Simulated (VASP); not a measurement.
# SiMo3 (P4/mmm) in VASP: notebook

Runs on SiMo3. Level: PBE. Tasks: single point.

Program: VASP 6.6.1. These are calculated values, not measurements. Logs are shortened: lines on timing, memory, paths and dates and some standing lists are left out, and cuts for length are marked.

### Step 1. The cell of the first run

Symmetry: P4/mmm, No. 123, tetragonal system. The conventional cell has a = 4.297 Å, b = 4.297 Å, c = 3.229 Å, α = 90.00°, β = 90.00°, γ = 90.00°. Within 3.5 Å of Si (site symmetry 4/mmm) lie 12 Mo at 2.69 to 3.04 Å and 2 Si at 3.23 Å. Within 3.5 Å of Mo (site symmetry mmm) lie 4 Si at 2.69 Å and 10 Mo at 2.69 to 3.23 Å. Within 3.5 Å of Mo (site symmetry 4/mmm) lie 10 Mo at 2.69 to 3.23 Å and 4 Si at 3.04 Å.

The cell was built from a structure type or drawn by symmetry, and may not be a known phase.

### Step 2. Single point, PBE

File INCAR:

```
SYSTEM = SiMo3
ALGO = Normal
EDIFF = 1E-6
ENCUT = 500
GGA = PE
GGA_COMPAT = .False.
ISIF = 2
ISMEAR = 0
LASPH = .True.
LCHARG = .False.
LREAL = .False.
LWAVE = .False.
NBANDS = 31
NELM = 120
PREC = Accurate
SIGMA = 0.2
```

File KPOINTS:

```
k-points
0
Gamma
  5 5 5
  0 0 0
```

File POSCAR:

```
SiMo3
1.0
    4.2973407088      0.0000000000      0.0000000000
    0.0000000000      4.2973407088      0.0000000000
    0.0000000000      0.0000000000      3.2291711683
Si Mo
1 3
Direct
    0.5000000000      0.5000000000      0.5000000000
    0.0000000000      0.5000000000      0.0000000000
    0.5000000000      0.0000000000      0.0000000000
    0.0000000000      0.0000000000      0.5000000000
```

Potentials or basis: VASP PAW PBE potentials, release 64 (Si, Mo_sv).

Run with:

```sh
> cat potpaw_PBE.64/Si/POTCAR potpaw_PBE.64/Mo_sv/POTCAR > POTCAR
> mpirun -np 1 vasp_std > vasp.out
```

OUTCAR:

```text
SYSTEM = SiMo3
   EDIFF = 1E-6
   ENCUT = 500
   GGA = PE
   ISIF = 2
   ISMEAR = 0
   LASPH = .True.
   LREAL = .False.
   NELM = 120
   PREC = Accurate

 ion  position               nearest neighbor table
   1  0.500  0.500  0.500-   2 2.69   3 2.69   2 2.69   3 2.69   3 2.69   3 2.69   2 2.69   2 2.69
                             4 3.04   4 3.04   4 3.04   4 3.04
   2  0.000  0.500  0.000-   1 2.69   4 2.69   1 2.69   4 2.69   4 2.69   4 2.69   1 2.69   1 2.69
                             3 3.04   3 3.04   3 3.04   3 3.04
   3  0.500  0.000  0.000-   1 2.69   4 2.69   1 2.69   4 2.69   1 2.69   1 2.69   4 2.69   4 2.69
                             2 3.04   2 3.04   2 3.04   2 3.04
   4  0.000  0.000  0.500-   2 2.69   3 2.69   2 2.69   3 2.69   2 2.69   2 2.69   3 2.69   3 2.69
                             1 3.04   1 3.04   1 3.04   1 3.04

  LATTYP: Found a simple tetragonal cell.
 ALAT       =     4.2973407088
 C/A-ratio  =     0.7514347563

  Lattice vectors:

 A1 = (   4.2973407088,   0.0000000000,   0.0000000000)
 A2 = (   0.0000000000,   4.2973407088,   0.0000000000)
 A3 = (   0.0000000000,   0.0000000000,   3.2291711683)

Analysis of symmetry for initial positions (statically):
=====================================================================
 Subroutine PRICEL returns:
 Original cell was already a primitive cell.

 Routine SETGRP: Setting up the symmetry group for a
 simple tetragonal supercell.

 Subroutine GETGRP returns: Found 16 space group operations
 (whereof 16 operations were pure point group operations)
 out of a pool of 16 trial point group operations.

The static configuration has the point symmetry D_4h.

Analysis of symmetry for dynamics (positions and initial velocities):
=====================================================================
 Subroutine PRICEL returns:
 Original cell was already a primitive cell.

 Routine SETGRP: Setting up the symmetry group for a
 simple tetragonal supercell.

 Subroutine GETGRP returns: Found 16 space group operations
 (whereof 16 operations were pure point group operations)
 out of a pool of 16 trial point group operations.

The dynamic configuration has the point symmetry D_4h.

 Subroutine INISYM returns: Found 16 space group operations
 (whereof 16 operations are pure point group operations),
 and found     1 'primitive' translations

----------------------------------------------------------------------------------------

                                     Primitive cell

  volume of cell :      59.6335

  direct lattice vectors                    reciprocal lattice vectors
     4.297340709  0.000000000  0.000000000     0.232702052  0.000000000  0.000000000
     0.000000000  4.297340709  0.000000000     0.000000000  0.232702052  0.000000000
     0.000000000  0.000000000  3.229171168     0.000000000  0.000000000  0.309676988

  length of vectors
     4.297340709  4.297340709  3.229171168     0.232702052  0.232702052  0.309676988

  position of ions in fractional coordinates (direct lattice)
     0.500000000  0.500000000  0.500000000
     0.000000000  0.500000000  0.000000000
     0.500000000  0.000000000  0.000000000
     0.000000000  0.000000000  0.500000000

  ion indices of the primitive-cell ions
   primitive index   ion index
                 1           1
                 2           2
                 3           3
                 4           4

----------------------------------------------------------------------------------------

 KPOINTS: k-points

Automatic generation of k-mesh.
 Grid dimensions read from file:
 generate k-points for:    5    5    5

 Generating k-lattice:

  Cartesian coordinates                     Fractional coordinates (reciprocal lattice)
     0.046540410  0.000000000  0.000000000     0.200000000  0.000000000  0.000000000
     0.000000000  0.046540410  0.000000000     0.000000000  0.200000000  0.000000000
     0.000000000  0.000000000  0.061935398     0.000000000  0.000000000  0.200000000

  Length of vectors
     0.046540410  0.046540410  0.061935398

  Shift w.r.t. Gamma in fractional coordinates (k-lattice)
     0.000000000  0.000000000  0.000000000

 Subroutine IBZKPT returns following result:
 ===========================================

 Found     18 irreducible k-points:

 Following reciprocal coordinates:
            Coordinates               Weight
  0.000000  0.000000  0.000000      1.000000
  0.200000  0.000000  0.000000      4.000000
  0.400000  0.000000  0.000000      4.000000
  0.200000  0.200000  0.000000      4.000000
  0.400000  0.200000  0.000000      8.000000
  0.400000  0.400000  0.000000      4.000000
[... 10 lines left out ...]
  0.400000  0.200000  0.400000     16.000000
  0.400000  0.400000  0.400000      8.000000
   k-points           NKPTS =     18   k-points in BZ     NKDIM =     18   number of bands    NBANDS=     31
   number of dos      NEDOS =    301   number of ions     NIONS =      4
   total plane-waves  NPLWV =  24576
   dimension x,y,z NGX =    32 NGY =   32 NGZ =   24
   dimension x,y,z NGXF=    64 NGYF=   64 NGZF=   48
   ions per type =               1   3
   NGX,Y,Z   is equivalent  to a cutoff of  12.38, 12.38, 12.36 a.u.
   NGXF,Y,Z  is equivalent  to a cutoff of  24.76, 24.76, 24.71 a.u.
 SYSTEM =  SiMo3
   PREC   = accura    normal or accurate (medium, high low for compatibility)
   ISTART =      0    job   : 0-new  1-cont  2-samecut
   ICHARG =      2    charge: 1-file 2-atom 10-const
   ISPIN  =      1    spin polarized calculation?
   LNONCOLLINEAR =      F non collinear calculations
   LSORBIT =      F    spin-orbit coupling
   LASPH  =      T    aspherical Exc in radial PAW
   ENCUT  =  500.0 eV  36.75 Ry    6.06 a.u.   7.84  7.84  5.89*2*pi/ulx,y,z
   NELM   =    120;   NELMIN=  2; NELMDL= -5     # of ELM steps
   EDIFF  = 0.1E-05   stopping-criterion for ELM
   LREAL  =      F    real-space projection
   EDIFFG = 0.1E-04   stopping-criterion for IOM
   NSW    =      0    number of steps for IOM
   IBRION =     -1    ionic relax: 0-MD 1-quasi-New 2-CG
   NFREE  =      0    steps in history (QN), initial steepest desc. (CG)
   ISIF   =      2    stress and relaxation
   ISYM   =      2    0-nonsym 1-usesym 2-fastsym
   POTIM  = 0.5000    time-step for ionic-motion
   TEBEG  =    0.0;   TEEND  =   0.0 temperature during run
   PSTRESS=    0.0 pullay stress
   NELECT =      46.0000    total number of electrons
   NUPDOWN=      -1.0000    fix difference up-down
   EMIN   =  10.00;   EMAX   =-10.00  energy-range for DOS
   EFERMI =   0.00;   METHOD = LEGACY
   ISMEAR =     0;   SIGMA  =   0.20  broadening in eV -4-tet -1-fermi 0-gaus
   EFERMI_NEDOS =   21; number of points for ismear=-14 and -15
   IALGO  =     38    algorithm
   IMIX   =      4    mixing-type and parameters
     AMIX     =   0.40;   BMIX     =  1.00
     AMIX_MAG =   1.60;   BMIX_MAG =  1.00
  volume/ion in A,a.u.               =      14.91       100.61
  Fermi-wavevector in a.u.,A,eV,Ry     =   1.501403  2.837240 30.670395  2.254210
  Thomas-Fermi vector in A             =   2.612778
   LORBIT       =      0    0 simple, 1 ext, 2 COOP (PROOUT), +10 PAW based schemes
   GGA     = PE    functional components
   LHFCALC =     F    Hartree Fock is set to
   AEXX    =    0.0000 exact exchange contribution
   IVDW    =     0    specifies the selected vdW correction
   LEPSILON=     F    determine dielectric tensor
   LRPA    =     F    only Hartree local field effects (RPA)
 non-spin polarized calculation
 Gauss-broadening in eV      SIGMA  =   0.20
  energy-cutoff  :      500.00
  volume of cell :       59.63
 maximum number of plane-waves:      1526
 NGX is ok and might be reduce to    32
   NGX = 15   NGY = 15   NGZ = 11

 number of electron      46.0000005 magnetization

 Free energy of the ion-electron system (eV)
  ---------------------------------------------------
  ext. energy  EPLUGINS =         0.00000000
  ---------------------------------------------------
  free energy    TOTEN  =       -38.42470243 eV

  energy without entropy =      -38.35802831  energy(sigma->0) =      -38.39136537

 E-fermi :  12.3695     XC(G=0): -13.0117

 val. band max:       12.2885773336   @ k =   0.4000   0.4000   0.4000
 cond. band min:      12.3851097847   @ k =   0.2000   0.2000   0.2000
 fundamental gap:      0.0965324511
 Fermi energy:        12.3695255512

 k-point     1 :       0.0000    0.0000    0.0000
  band No.  band energies     occupation
      1     -48.9270      2.00000
      2     -48.3532      2.00000
      3     -48.3470      2.00000
      4     -23.4893      2.00000
      5     -23.4893      2.00000
      6     -23.1141      2.00000
[... 23 lines left out ...]
     30      17.1357      0.00000
     31      17.1357      0.00000

 k-point     2 :       0.2000    0.0000    0.0000
  band No.  band energies     occupation
      1     -48.9158      2.00000
      2     -48.3630      2.00000
      3     -48.3493      2.00000
      4     -23.4771      2.00000
      5     -23.3822      2.00000
      6     -23.0762      2.00000
[... 23 lines left out ...]
     30      16.5145      0.00000
     31      17.1351      0.00000

 k-point     3 :       0.4000    0.0000    0.0000
  band No.  band energies     occupation
      1     -48.8966      2.00000
      2     -48.3835      2.00000
      3     -48.3496      2.00000
      4     -23.4566      2.00000
      5     -23.1352      2.00000
      6     -23.0038      2.00000
[... 23 lines left out ...]
     30      16.7185      0.00000
     31      17.1351      0.00000

 k-point     4 :       0.2000    0.2000    0.0000
  band No.  band energies     occupation
      1     -48.9046      2.00000
      2     -48.3648      2.00000
      3     -48.3596      2.00000
      4     -23.3910      2.00000
      5     -23.3520      2.00000
      6     -23.0357      2.00000
[... 23 lines left out ...]
     30      16.1852      0.00000
     31      17.1276      0.00000

 k-point     5 :       0.4000    0.2000    0.0000
  band No.  band energies     occupation
      1     -48.8854      2.00000
      2     -48.3834      2.00000
      3     -48.3619      2.00000
      4     -23.3561      2.00000
      5     -23.1250      2.00000
      6     -22.9561      2.00000
[... 23 lines left out ...]
     30      15.8845      0.00000
     31      17.1576      0.00000
[... 338 lines left out ...]
     30      16.8130      0.00000
     31      17.3210      0.00000

 k-point    16 :       0.2000    0.2000    0.4000
  band No.  band energies     occupation
      1     -48.8493      2.00000
      2     -48.3890      2.00000
      3     -48.3506      2.00000
      4     -23.3750      2.00000
      5     -23.2388      2.00000
      6     -23.1351      2.00000
[... 23 lines left out ...]
     30      16.1068      0.00000
     31      17.4465      0.00000

 k-point    17 :       0.4000    0.2000    0.4000
  band No.  band energies     occupation
      1     -48.8469      2.00000
      2     -48.3782      2.00000
      3     -48.3633      2.00000
      4     -23.4658      2.00000
      5     -23.3824      2.00000
      6     -23.2099      2.00000
[... 23 lines left out ...]
     30      16.1742      0.00000
     31      16.7711      0.00000

 k-point    18 :       0.4000    0.4000    0.4000
  band No.  band energies     occupation
      1     -48.8446      2.00000
      2     -48.3744      2.00000
      3     -48.3688      2.00000
      4     -23.5741      2.00000
      5     -23.3980      2.00000
      6     -23.3863      2.00000
[... 23 lines left out ...]
     30      15.4156      0.00000
     31      16.7361      0.00000

------------------------ aborting loop because EDIFF is reached ----------------------------------------

  FORCE on cell =-STRESS in cart. coord.  units (eV):
  Direction    XX          YY          ZZ          XY          YZ          ZX
  --------------------------------------------------------------------------------------
  -------------------------------------------------------------------------------------
  Total        0.1387745      0.1387745      0.1511065      0.0000000      0.0000000     -0.0000000
  in kB        3.7284615      3.7284615      4.0597846      0.0000000      0.0000000     -0.0000000
  external PRESSURE =       3.8389025 kB  Pullay stress =       0.0000000 kB

 VOLUME and BASIS-vectors are now :
 -----------------------------------------------------------------------------
  energy-cutoff  :      500.00
  volume of cell :       59.63
      direct lattice vectors                 reciprocal lattice vectors
     4.297340709  0.000000000  0.000000000     0.232702052  0.000000000  0.000000000
     0.000000000  4.297340709  0.000000000     0.000000000  0.232702052  0.000000000
     0.000000000  0.000000000  3.229171168     0.000000000  0.000000000  0.309676988

 POSITION                                       TOTAL-FORCE (eV/Angst)
 -----------------------------------------------------------------------------------
      2.14867      2.14867      1.61459         0.000000      0.000000      0.000000
      0.00000      2.14867      0.00000         0.000000      0.000000      0.000000
      2.14867      0.00000      0.00000         0.000000      0.000000      0.000000
      0.00000      0.00000      1.61459         0.000000      0.000000      0.000000
 -----------------------------------------------------------------------------------
    total drift:                                0.000000      0.000000     -0.000000

  FREE ENERGIE OF THE ION-ELECTRON SYSTEM (eV)
  ---------------------------------------------------
  free  energy   TOTEN  =       -38.4247024295 eV

  energy  without entropy=      -38.3580283135  energy(sigma->0) =      -38.39136537
```

Run time: 24 s. Hardware: 1 thread of Intel Xeon Platinum 8259CL at 2.50GHz (Skylake/Cascade Lake), shared host; peak memory 0.17 GiB.

Results:

* Free energy: -38.4247 eV
* Pressure: 0.4 GPa
* Band gap on the k mesh: zero (bands 23 and 24 overlap by 1.40 eV)

Levels at points of the mesh, in eV from the Fermi level:
```
           k point  band 19  band 20  band 21  band 22  band 23  band 24  band 25  band 26  band 27  band 28
(0.00, 0.00, 0.00)    -3.29    -1.74    -1.74     0.31     0.31     0.45     1.69     2.07     2.43     3.08
```

Caveat: the k points lie up to 0.39 Å⁻¹ apart, too coarse for converged energies and pressures of a metal.

### Step 3. Single point, PBE

File INCAR:

```
PREC     = Accurate       # precision mode
ENCUT    = 500            # plane-wave cutoff, eV
EDIFF    = 1E-6           # SCF threshold, eV
ISMEAR   = 0              # smearing method
SIGMA    = 0.2            # smearing width, eV
LREAL    = False          # projectors in reciprocal space
LASPH    = True           # aspherical terms in the spheres
NELM     = 120            # most SCF steps
ALGO     = Normal         # electronic algorithm
ISIF     = 2              # what is computed and relaxed
LWAVE    = False          # write WAVECAR
LCHARG   = False          # write CHGCAR
GGA      = PE             # functional
NBANDS   = 31             # bands
GGA_COMPAT= False
```

File KPOINTS:

```
Automatic mesh
0
Gamma
  5 5 5
```

File POSCAR:

```
SiMo3
1.0
    4.2981712778      0.0000000000      0.0000000000
    0.0000000000      4.2981712778      0.0000000000
    0.0000000000      0.0000000000      3.2268754562
Si Mo
1 3
Direct
    0.0000000000      0.0000000000      0.0000000000
    0.5000000000      0.5000000000      0.0000000000
    0.5000000000      0.0000000000      0.5000000000
    0.0000000000      0.5000000000      0.5000000000
```

Potentials or basis: VASP PAW PBE potentials, release 64 (Si, Mo_sv).

Run with:

```sh
> cat potpaw_PBE.64/Si/POTCAR potpaw_PBE.64/Mo_sv/POTCAR > POTCAR
> mpirun -np 1 vasp_std > vasp.out
```

It took 21 s on 1 thread of Intel Xeon Platinum 8259CL at 2.50GHz (Skylake/Cascade Lake), shared host; peak memory 0.17 GiB.

The run converged. Its results:

| Item | Value |
| --- | --- |
| Free energy | -38.4246 eV |
| Pressure | 0.5 GPa |
| Band gap on the k mesh | zero (bands 23 and 24 overlap by 1.40 eV) |

Stress tensor (GPa, compression positive):
```
0.41 0.00 0.00
0.00 0.41 0.00
0.00 0.00 0.55
```

Levels at points of the mesh, in eV from the Fermi level:
```
           k point  band 20  band 21  band 22  band 23  band 24  band 25  band 26  band 27
(0.00, 0.00, 0.00)    -1.74    -1.74     0.31     0.31     0.45     1.70     2.06     2.45
```

Caveat: the k points lie up to 0.39 Å⁻¹ apart, too coarse for converged energies and pressures of a metal.
